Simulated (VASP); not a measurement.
A run of VASP 6.6.1:

File INCAR:

```
SYSTEM = CoO
ALGO = Normal ; EDIFF = 1E-6
ENCUT = 520 ; GGA = PS
ISIF = 2 ; ISMEAR = 0
ISPIN = 2 ; LASPH = .True.
LCHARG = .True. ; LELF = .True.
LMAXMIX = 4 ; LORBIT = 11
LREAL = .False. ; LVHAR = .True.
LWAVE = .False. ; MAGMOM = 2.74 0.37
NBANDS = 18 ; NELM = 150
PREC = Accurate ; SIGMA = 0.15
```

The input KPOINTS:

```
k-points
0
Gamma
  20 20 20
  0 0 0
```

File POSCAR:

```
CoO
1.0
    0.0000000000      2.0675550000      2.1315000000
    2.0675550000      0.0000000000      2.1315000000
    2.0675550000      2.0675550000      0.0000000000
Co O
1 1
Direct
    0.0000000000      0.0000000000      0.0000000000
    0.5000000000      0.5000000000      0.5000000000
```

Potentials or basis: VASP PAW PBE potentials, release 64 (Co, O).

Launch:

```bash
$ cat potpaw_PBE.64/Co/POTCAR potpaw_PBE.64/O/POTCAR > POTCAR
$ mpirun -np 1 vasp_std > vasp.out
```

Hardware: 1 thread of AMD EPYC 9R45 96-Core Processor (Zen 5) (shared host).

Question: How long does it take, and how much memory?

Answer: Run time: 4.9 min on 1 thread of AMD EPYC 9R45 96-Core Processor (Zen 5) (shared host), peak memory 0.39 GiB. Counts: scf iterations 17, k points 641.
